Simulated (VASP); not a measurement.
**MnRuO2: single point with r2SCAN**

Crystal: MnRuO2.

```
CELL_PARAMETERS angstrom
1.47031 2.54665 0.00000
-1.47031 2.54665 0.00000
0.00000 -1.69777 4.89338
ATOMIC_POSITIONS crystal
O 0.22680 0.22680 0.68040
O 0.77320 0.77320 0.31960
Ru 0.00000 0.00000 0.00000
Mn 0.50000 0.50000 0.50000
```

```
Program                : VASP 6.6.1
Task                   : single point
Functional             : r2SCAN
Potentials or basis    : VASP PAW PBE potentials, release 64 (O, Ru_pv, Mn_pv)
Cutoff                 : 660 eV
k mesh                 : 10 × 10 × 10
Occupations            : methfessel-paxton, width 0.0878 eV
Spin                   : no spin polarisation
Dipole correction      : no
Further INCAR settings : ALGO = Normal; EDIFF = 1e-06; NBANDS = 28
```

```yaml
Pressure: 16.8 GPa
Largest_force: 1.138 eV/Å
Band_gap_on_the_k_mesh: zero (an odd number of electrons rules out a gap without spin polarisation)
```

Forces on the atoms (eV/Å):
```
O    0.000  0.000  1.138
O    0.000  0.000 -1.138
Ru   0.000  0.000  0.000
Mn   0.000  0.000  0.000
```

Stress tensor (GPa, compression positive):
```
15.51  0.00  0.00
 0.00 15.51  0.00
 0.00  0.00 19.36
```

Levels at points of the mesh, in eV from the Fermi level:
| k point | band 17 | band 18 | band 19 | band 20 | band 21 | band 22 |
| --- | --- | --- | --- | --- | --- | --- |
| (0.00, 0.00, 0.00) | -2.54 | -1.26 | -1.26 | -0.27 | -0.27 | 0.23 |
| (0.50, 0.00, 0.00) | -0.32 | -0.29 | -0.14 | 0.02 | 0.41 | 0.57 |
| (0.50, 0.50, 0.00) | -0.72 | -0.06 | -0.02 | 0.29 | 0.36 | 0.43 |
| (0.00, 0.00, 0.50) | -1.94 | -1.12 | -1.12 | -0.01 | -0.01 | 0.00 |

It took 22 min on 1 thread of AMD EPYC 7R43 64-Core Processor (Zen 3), with other jobs on the host, peak memory 0.29 GiB.

Caveat: the cell stands under pressure; an empty level that is flat over the whole mesh can mark a ghost state of the potentials, or a narrow d or f band; the PAW data sets were made with another functional, which shifts forces and pressure a little; an odd number of electrons without spin polarisation forces a metal; a magnetic or distorted state may lie lower; the run has no spin polarisation; semilocal functionals often make such compounds metallic where correlation or magnetic order opens a gap, which also shifts bond lengths. Spin polarisation is off, so any magnetic state and its effect on volume and gap are missing.
